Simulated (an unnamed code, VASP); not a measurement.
# Al3BP4 in VASP and in the unnamed code

```
CELL_PARAMETERS angstrom
5.25553 0.00000 0.00000
0.00000 5.25553 0.00000
0.00000 0.00000 5.25553
ATOMIC_POSITIONS crystal
B 0.00000 0.00000 0.00000
P 0.22680 0.22680 0.22680
P 0.77320 0.77320 0.22680
P 0.77320 0.22680 0.77320
P 0.22680 0.77320 0.77320
Al 0.50000 0.50000 0.00000
Al 0.50000 0.00000 0.50000
Al 0.00000 0.50000 0.50000
```

Alike in both runs: task single point; functional r2SCAN; k mesh 6 × 6 × 6; no spin polarisation.

|  | VASP | unnamed code |
| --- | --- | --- |
| version | VASP 6.6.1 | unnamed code |
| potentials or method | VASP PAW PBE potentials, release 64 (B, P, Al) | plane waves, PAW |
| plane-wave cutoff (eV) | 520 | 500 |
| occupations | gaussian, width 0.01 eV | fixed |
| valence electrons in the cell | 32 | 32 |

```tsv
	VASP	unnamed code	unnamed code less VASP
gap on the k mesh at the Fermi level (eV)	1.32	1.31	-0.009
pressure (GPa)	-0.3	0.0	+0.35
rms of the force components (eV/Å)	0.007	0.001	-0.0066
```

VASP's potentials were made for PBE, not for r2SCAN.

How long it took:

- unnamed code: 10 s of wall time on 2 threads of an Arm Neoverse V1, started by `dft run input.yaml --threads 2 --pin off --max-ram 3686MiB --backend cpu --events-out ev --progress --plain --runs-dir out`.

Each time is that of a single run on a shared host, so it is rough. A run may also have computed things that aren't shown. The unnamed code was a development build.
